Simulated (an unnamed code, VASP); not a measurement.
**Two plane-wave programs on Mg**

INCAR

```
PREC = Accurate
ENCUT = 520
EDIFF = 1E-7
ISMEAR = -1
SIGMA = 0.1
LREAL = False
LASPH = True
NELM = 60
ALGO = Normal
ISIF = 2
LWAVE = False
LCHARG = False
NBANDS = 7
```

File KPOINTS:

```
Automatic mesh
0
Gamma
  14 14 14
```

The input POSCAR:

```
Mg
1.0
    0.0000000000      2.1864418054      2.1864418054
    2.1864418054      0.0000000000      2.1864418054
    2.1864418054      2.1864418054      0.0000000000
Mg
1
Direct
    0.0000000000      0.0000000000      0.0000000000
```

Input for the unnamed code:

```yaml
crystal:
  lattice:
    - [0.0, 2.1864418054, 2.1864418054]
    - [2.1864418054, 0.0, 2.1864418054]
    - [2.1864418054, 2.1864418054, 0.0]
  atoms:
    - { symbol: Mg, position: [0.0, 0.0, 0.0] }
hamiltonian:
  xc: lda
  pseudopotentials:
    kind: paw
    paw:
      Mg: "pseudopotentials/Mg.paw"
basis:
  ecutwfc: 420
  fft_grid_basis: typed
kpoints:
  mp_grid: { grid: [14, 14, 14], shift: [0, 0, 0] }
magnetization:
  spin_polarized: false
scf:
  occupations: { method: fermi_dirac, width: 0.1 }
  lower_state_search: "off"
output:
  stress: true
```

Alike in both runs: task single point; functional LDA; k mesh 14 × 14 × 14; occupations fermi-dirac, width 0.1 eV; no spin polarisation.

```csv
,VASP,unnamed code
version,VASP 6.6.1,unnamed code
potentials or method,"VASP PAW LDA potentials, release 64 (Mg), cutoff 520 eV","plane waves (420 eV) with PAW, scalar-relativistic"
valence electrons in the cell,2,10
```

VASP gave:

| Quantity | Value |
| --- | --- |
| pressure (GPa) | 1.5 |

Question: What did the unnamed code give for the same quantities?

Answer: Pressure (GPa): 1.8.

LDA's correlation is that of Perdew and Zunger in VASP and of Perdew and Wang (1992) in the unnamed code. VASP's potentials hold 2 valence electrons a cell and the unnamed code's 10, so a difference there can come from the potentials and not from the codes.

How long it took:

- unnamed code: 0.72 s of wall time on 2 threads of an Arm Neoverse V1.

Each run was timed once on a host shared with other jobs, which can slow it. A run may also have computed things that aren't shown. The unnamed code was a development build. These times show the scale of the cost.
